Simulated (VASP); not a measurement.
# CuI (I-4m2) in VASP: notebook

Runs on CuI. Level: r2SCAN. Tasks: single point.

Program: VASP 6.6.1. These are calculated values, not measurements. Logs are shortened: lines on timing, memory, paths and dates and some standing lists are left out, and cuts for length are marked.

### Step 1. The cell of the first run

Symmetry: I-4m2, No. 119, tetragonal system. The conventional cell has a = 4.344 Å, b = 4.344 Å, c = 5.861 Å, α = 90.00°, β = 90.00°, γ = 90.00°. Cu (site symmetry -4m2) has 4 I at 2.62 Å within 3.5 Å. I (site symmetry -4m2) has 4 Cu at 2.62 Å within 3.5 Å.

### Step 2. Single point, r2SCAN (in-plane strain +0.02, then relaxed in part)

POSCAR reads:

```
CuI
1.0
    3.0719311101      3.0719311101      0.0000000000
   -3.0719311101      3.0719311101      0.0000000000
    0.0000000000      3.0719311101      2.9303604617
Cu I
1 1
Direct
    0.7500000000      0.2500000000      0.5000000000
    0.0000000000      0.0000000000      0.0000000000
```

INCAR.step1 reads:

```
  PREC = Accurate
  ENCUT = 520
  ISMEAR = 0
  SIGMA = 0.01
  LREAL = F
  LASPH = T
  NELM = 60
  NBANDS = 16
  GGA = PE
  ALGO = Normal
  EDIFF = 1E-4
  LWAVE = T
  LCHARG = F
```

INCAR.step2 reads:

```
  PREC = Accurate
  ENCUT = 520
  EDIFF = 1E-6
  ISMEAR = 0
  SIGMA = 0.01
  LREAL = F
  LASPH = T
  NELM = 60
  ALGO = Normal
  ISIF = 2
  LWAVE = F
  LCHARG = F
  METAGGA = R2SCAN
  LMIXTAU = T
  NBANDS = 16
  ISTART = 1
```

KPOINTS reads:

```
Automatic mesh
0
Gamma
  6 6 6
```

Potentials or basis: VASP PAW PBE potentials, release 64 (Cu, I).

On the command line:

```sh
cat potpaw_PBE.64/Cu/POTCAR potpaw_PBE.64/I/POTCAR > POTCAR
cp INCAR.step1 INCAR
mpirun -np 1 vasp_std > vasp.out
cp INCAR.step2 INCAR
mpirun -np 1 vasp_std > vasp.out
```

OUTCAR:

```text
PREC = Accurate
   ENCUT = 520
   EDIFF = 1E-6
   ISMEAR = 0
   LREAL = F
   LASPH = T
   NELM = 60
   ISIF = 2
   METAGGA = R2SCAN
   ISTART = 1

 ion  position               nearest neighbor table
   1  0.750  0.250  0.500-   2 2.62   2 2.62   2 2.62   2 2.62
   2  0.000  0.000  0.000-   1 2.62   1 2.62   1 2.62   1 2.62

  LATTYP: Found a body centered tetragonal cell.
 ALAT       =     4.3443666386
 C/A-ratio  =     1.3490392066

  Lattice vectors:

 A1 = (   3.0719311101,   0.0000000000,  -2.9303604617)
 A2 = (  -3.0719311101,   0.0000000000,  -2.9303604617)
 A3 = (   0.0000000000,   3.0719311101,   2.9303604617)

Analysis of symmetry for initial positions (statically):
=====================================================================
 Subroutine PRICEL returns:
 Original cell was already a primitive cell.

 Routine SETGRP: Setting up the symmetry group for a
 body centered tetragonal supercell.

 Subroutine GETGRP returns: Found  8 space group operations
 (whereof  8 operations were pure point group operations)
 out of a pool of 16 trial point group operations.

The static configuration has the point symmetry D_2d.

Analysis of symmetry for dynamics (positions and initial velocities):
=====================================================================
 Subroutine PRICEL returns:
 Original cell was already a primitive cell.

 Routine SETGRP: Setting up the symmetry group for a
 body centered tetragonal supercell.

 Subroutine GETGRP returns: Found  8 space group operations
 (whereof  8 operations were pure point group operations)
 out of a pool of 16 trial point group operations.

The dynamic configuration has the point symmetry D_2d.

 Subroutine INISYM returns: Found  8 space group operations
 (whereof  8 operations are pure point group operations),
 and found     1 'primitive' translations

----------------------------------------------------------------------------------------

                                     Primitive cell

  volume of cell :      55.3062

  direct lattice vectors                    reciprocal lattice vectors
     3.071931110  3.071931110  0.000000000     0.162764067  0.162764067 -0.170627473
    -3.071931110  3.071931110  0.000000000    -0.162764067  0.162764067 -0.170627473
     0.000000000  3.071931110  2.930360462     0.000000000  0.000000000  0.341254946

  length of vectors
     4.344366639  4.344366639  4.245441459     0.286527516  0.286527516  0.341254946

  position of ions in fractional coordinates (direct lattice)
     0.750000000  0.250000000  0.500000000
     0.000000000  0.000000000  0.000000000

  ion indices of the primitive-cell ions
   primitive index   ion index
                 1           1
                 2           2

----------------------------------------------------------------------------------------

 KPOINTS: Automatic mesh

Automatic generation of k-mesh.
 Grid dimensions read from file:
 generate k-points for:    6    6    6

 Generating k-lattice:

  Cartesian coordinates                     Fractional coordinates (reciprocal lattice)
     0.027127344  0.027127344 -0.028437912     0.166666667  0.000000000  0.000000000
    -0.027127344  0.027127344 -0.028437912     0.000000000  0.166666667  0.000000000
     0.000000000  0.000000000  0.056875824     0.000000000  0.000000000  0.166666667

  Length of vectors
     0.047754586  0.047754586  0.056875824

  Shift w.r.t. Gamma in fractional coordinates (k-lattice)
     0.000000000  0.000000000  0.000000000

 Subroutine IBZKPT returns following result:
 ===========================================

 Found     30 irreducible k-points:

 Following reciprocal coordinates:
            Coordinates               Weight
  0.000000  0.000000  0.000000      1.000000
  0.166667  0.000000  0.000000      8.000000
  0.333333  0.000000 -0.000000      8.000000
  0.500000  0.000000 -0.000000      4.000000
  0.166667  0.166667  0.000000      8.000000
  0.333333  0.166667  0.000000     16.000000
[... 16 lines left out ...]
 -0.333333 -0.333333  0.166667      4.000000
 -0.166667 -0.333333  0.166667     16.000000
 [... further k-points ...]
   k-points           NKPTS =     30   k-points in BZ     NKDIM =     30   number of bands    NBANDS=     16
   number of dos      NEDOS =    301   number of ions     NIONS =      2
   total plane-waves  NPLWV =  32768
   dimension x,y,z NGX =    32 NGY =   32 NGZ =   32
   dimension x,y,z NGXF=    64 NGYF=   64 NGZF=   64
   ions per type =               1   1
   NGX,Y,Z   is equivalent  to a cutoff of  12.25, 12.25, 12.53 a.u.
   NGXF,Y,Z  is equivalent  to a cutoff of  24.49, 24.49, 25.06 a.u.
 SYSTEM =  unknown system
   PREC   = accura    normal or accurate (medium, high low for compatibility)
   ISTART =      1    job   : 0-new  1-cont  2-samecut
   ICHARG =      0    charge: 1-file 2-atom 10-const
   ISPIN  =      1    spin polarized calculation?
   LNONCOLLINEAR =      F non collinear calculations
   LSORBIT =      F    spin-orbit coupling
   LASPH  =      T    aspherical Exc in radial PAW
   ENCUT  =  520.0 eV  38.22 Ry    6.18 a.u.   8.08  8.08  7.89*2*pi/ulx,y,z
   NELM   =     60;   NELMIN=  2; NELMDL=  0     # of ELM steps
   EDIFF  = 0.1E-05   stopping-criterion for ELM
   LREAL  =      F    real-space projection
   EDIFFG = 0.1E-04   stopping-criterion for IOM
   NSW    =      0    number of steps for IOM
   IBRION =     -1    ionic relax: 0-MD 1-quasi-New 2-CG
   NFREE  =      0    steps in history (QN), initial steepest desc. (CG)
   ISIF   =      2    stress and relaxation
   ISYM   =      2    0-nonsym 1-usesym 2-fastsym
   POTIM  = 0.5000    time-step for ionic-motion
   TEBEG  =    0.0;   TEEND  =   0.0 temperature during run
   PSTRESS=    0.0 pullay stress
   NELECT =      18.0000    total number of electrons
   NUPDOWN=      -1.0000    fix difference up-down
   EMIN   =  10.00;   EMAX   =-10.00  energy-range for DOS
   EFERMI =   0.00;   METHOD = LEGACY
   ISMEAR =     0;   SIGMA  =   0.01  broadening in eV -4-tet -1-fermi 0-gaus
   EFERMI_NEDOS =   21; number of points for ismear=-14 and -15
   IALGO  =     38    algorithm
   IMIX   =      4    mixing-type and parameters
     AMIX     =   0.40;   BMIX     =  1.00
     AMIX_MAG =   1.60;   BMIX_MAG =  1.00
  volume/ion in A,a.u.               =      27.65       186.61
  Fermi-wavevector in a.u.,A,eV,Ry     =   1.126093  2.128008 17.253356  1.268086
  Thomas-Fermi vector in A             =   2.262773
   LORBIT       =      0    0 simple, 1 ext, 2 COOP (PROOUT), +10 PAW based schemes
   METAGGA = R2SCAN    functional components
   LHFCALC =     F    Hartree Fock is set to
   AEXX    =    0.0000 exact exchange contribution
   IVDW    =     0    specifies the selected vdW correction
   LEPSILON=     F    determine dielectric tensor
   LRPA    =     F    only Hartree local field effects (RPA)
 non-spin polarized calculation
 Gauss-broadening in eV      SIGMA  =   0.01
  energy-cutoff  :      520.00
  volume of cell :       55.31
 maximum number of plane-waves:      1522
   NGX = 17   NGY = 17   NGZ = 15

 number of electron      18.0000010 magnetization

 Free energy of the ion-electron system (eV)
  ---------------------------------------------------
  ext. energy  EPLUGINS =         0.00000000
  ---------------------------------------------------
  free energy    TOTEN  =       -35.78834067 eV

  energy without entropy =      -35.78834067  energy(sigma->0) =      -35.78834067

 E-fermi :   4.4963     XC(G=0):  -9.4868

 val. band max:        4.3796366016   @ k =   0.0000   0.0000   0.0000
 cond. band min:       5.9699197496   @ k =   0.0000   0.0000   0.0000
 fundamental gap:      1.5902831480
 Fermi energy:         4.4962893542

 k-point     1 :       0.0000    0.0000    0.0000
  band No.  band energies     occupation
      1     -10.2209      2.00000
      2       0.4964      2.00000
      3       0.4965      2.00000
      4       0.5499      2.00000
      5       2.4586      2.00000
      6       2.4951      2.00000
[... 8 lines left out ...]
     15      14.0050      0.00000
     16      14.6164      0.00000

 k-point     2 :       0.1667    0.0000    0.0000
  band No.  band energies     occupation
      1     -10.0871      2.00000
      2       0.0015      2.00000
      3       0.4893      2.00000
      4       0.5550      2.00000
      5       2.4536      2.00000
      6       2.4825      2.00000
[... 8 lines left out ...]
     15      13.5361      0.00000
     16      14.1003      0.00000

 k-point     3 :       0.3333    0.0000   -0.0000
  band No.  band energies     occupation
      1      -9.7926      2.00000
      2      -1.0050      2.00000
      3       0.4666      2.00000
      4       0.5935      2.00000
      5       2.4759      2.00000
      6       2.4827      2.00000
[... 8 lines left out ...]
     15      14.0558      0.00000
     16      14.0744      0.00000

 k-point     4 :       0.5000    0.0000   -0.0000
  band No.  band energies     occupation
      1      -9.6288      2.00000
      2      -1.4958      2.00000
      3       0.4509      2.00000
      4       0.6096      2.00000
      5       2.4990      2.00000
      6       2.5105      2.00000
[... 8 lines left out ...]
     15      15.5489      0.00000
     16      15.9398      0.00000

 k-point     5 :       0.1667    0.1667    0.0000
  band No.  band energies     occupation
      1      -9.8940      2.00000
      2      -0.5088      2.00000
      3       0.2970      2.00000
      4       0.5835      2.00000
      5       2.4360      2.00000
      6       2.4983      2.00000
[... 8 lines left out ...]
     15      14.3758      0.00000
     16      15.4272      0.00000

 k-point     6 :       0.3333    0.1667    0.0000
  band No.  band energies     occupation
      1      -9.6360      2.00000
      2      -1.1432      2.00000
      3       0.0806      2.00000
      4       0.5850      2.00000
      5       2.4530      2.00000
      6       2.4898      2.00000
[... 8 lines left out ...]
     15      14.7166      0.00000
     16      16.1023      0.00000

 k-point     7 :       0.5000    0.1667    0.0000
  band No.  band energies     occupation
      1      -9.5875      2.00000
      2      -1.2903      2.00000
      3       0.1513      2.00000
      4       0.5464      2.00000
      5       2.4339      2.00000
      6       2.5120      2.00000
[... 8 lines left out ...]
     15      15.4661      0.00000
     16      15.7556      0.00000

 k-point     8 :      -0.3333    0.1667    0.0000
  band No.  band energies     occupation
      1      -9.8073      2.00000
      2      -0.7474      2.00000
      3       0.3817      2.00000
      4       0.5153      2.00000
      5       2.3985      2.00000
      6       2.5198      2.00000
[... 8 lines left out ...]
     15      14.8460      0.00000
     16      15.4636      0.00000

 k-point     9 :      -0.1667    0.1667    0.0000
  band No.  band energies     occupation
      1     -10.0477      2.00000
      2      -0.0608      2.00000
      3       0.4704      2.00000
      4       0.5316      2.00000
      5       2.4119      2.00000
      6       2.5076      2.00000
[... 8 lines left out ...]
     15      14.6235      0.00000
     16      14.9068      0.00000
[... 172 lines left out ...]
 k-point    19 :       0.3333    0.3333    0.1667
  band No.  band energies     occupation
      1      -9.6016      2.00000
      2      -1.0439      2.00000
      3       0.0055      2.00000
      4       0.5048      2.00000
      5       2.4040      2.00000
      6       2.5059      2.00000
[... 8 lines left out ...]
     15      16.0893      0.00000
     16      16.9791      0.00000

 k-point    20 :       0.5000    0.3333    0.1667
  band No.  band energies     occupation
      1      -9.4920      2.00000
      2      -1.0767      2.00000
      3      -0.3260      2.00000
      4       0.4570      2.00000
      5       2.3729      2.00000
      6       2.4597      2.00000
[... 8 lines left out ...]
     15      15.9088      0.00000
     16      16.2971      0.00000

 k-point    21 :       0.5000    0.5000    0.1667
  band No.  band energies     occupation
      1      -9.4454      2.00000
      2      -1.1951      2.00000
      3      -0.1429      2.00000
      4       0.3483      2.00000
      5       2.3850      2.00000
      6       2.4164      2.00000
[... 8 lines left out ...]
     15      16.0112      0.00000
     16      16.7202      0.00000

 k-point    22 :      -0.1667    0.5000    0.1667
  band No.  band energies     occupation
      1      -9.5969      2.00000
      2      -1.0144      2.00000
      3       0.0654      2.00000
      4       0.4200      2.00000
      5       2.4087      2.00000
      6       2.4722      2.00000
[... 8 lines left out ...]
     15      15.5747      0.00000
     16      16.7947      0.00000

 k-point    23 :      -0.3333   -0.3333    0.1667
  band No.  band energies     occupation
      1      -9.4311      2.00000
      2      -1.2243      2.00000
      3      -0.0901      2.00000
      4       0.3228      2.00000
      5       2.4227      2.00000
      6       2.4255      2.00000
[... 8 lines left out ...]
     15      16.7080      0.00000
     16      17.1765      0.00000

 k-point    24 :      -0.1667   -0.3333    0.1667
  band No.  band energies     occupation
      1      -9.4700      2.00000
      2      -1.0659      2.00000
      3      -0.2976      2.00000
      4       0.3836      2.00000
      5       2.3750      2.00000
      6       2.4842      2.00000
[... 8 lines left out ...]
     15      16.1787      0.00000
     16      16.9305      0.00000

 [... further k-points ...]

------------------------ aborting loop because EDIFF is reached ----------------------------------------

  FORCE on cell =-STRESS in cart. coord.  units (eV):
  Direction    XX          YY          ZZ          XY          YZ          ZX
  --------------------------------------------------------------------------------------
  -------------------------------------------------------------------------------------
  Total       -0.2885516     -0.2885516     -0.0138755      0.0000000      0.0000000      0.0000000
  in kB       -8.3591095     -8.3591095     -0.4019620      0.0000000      0.0000000      0.0000000
  external PRESSURE =      -5.7067270 kB  Pullay stress =       0.0000000 kB

 VOLUME and BASIS-vectors are now :
 -----------------------------------------------------------------------------
  energy-cutoff  :      520.00
  volume of cell :       55.31
      direct lattice vectors                 reciprocal lattice vectors
     3.071931110  3.071931110  0.000000000     0.162764067  0.162764067 -0.170627473
    -3.071931110  3.071931110  0.000000000    -0.162764067  0.162764067 -0.170627473
     0.000000000  3.071931110  2.930360462     0.000000000  0.000000000  0.341254946

 POSITION                                       TOTAL-FORCE (eV/Angst)
 -----------------------------------------------------------------------------------
      1.53597      4.60790      1.46518         0.000000     -0.000000      0.000000
      0.00000      0.00000      0.00000        -0.000000      0.000000      0.000000
 -----------------------------------------------------------------------------------
    total drift:                                0.000024     -0.000000     -0.000000

  FREE ENERGIE OF THE ION-ELECTRON SYSTEM (eV)
  ---------------------------------------------------
  free  energy   TOTEN  =       -35.7883406699 eV

  energy  without entropy=      -35.7883406699  energy(sigma->0) =      -35.78834067
```

Run time: 1.8 min. Hardware: 1 thread of Oxide Virtual Turin-like, shared host; peak memory 0.16 GiB.

Results:

```yaml
Free_energy: -35.7883 eV
Pressure: -0.6 GPa
Band_gap_on_the_k_mesh: 1.59 eV
```

Levels at points of the mesh, in eV from the valence-band top:
```tsv
k point	band 6	band 7	band 8	band 9	band 10	band 11	band 12	band 13
(0.00, 0.00, 0.00)	-1.88	-0.07	-0.07	0.00	1.59	5.19	5.19	5.25
(0.50, 0.00, 0.00)	-1.87	-1.83	-0.80	-0.72	2.49	5.53	5.91	7.71
(0.50, 0.50, 0.00)	-1.86	-1.79	-1.60	-1.51	2.96	3.27	9.64	10.17
(0.00, 0.00, 0.50)	-1.81	-1.79	-1.57	-1.57	2.76	2.90	10.06	10.37
```

Caveat: the cell differs from its parent crystal (in-plane strain +0.02, then relaxed in part); the PAW data sets were made with another functional, which shifts forces and pressure a little; spin-orbit coupling is left out, which moves the levels of the heavy elements.

[end of part 1 of 2]
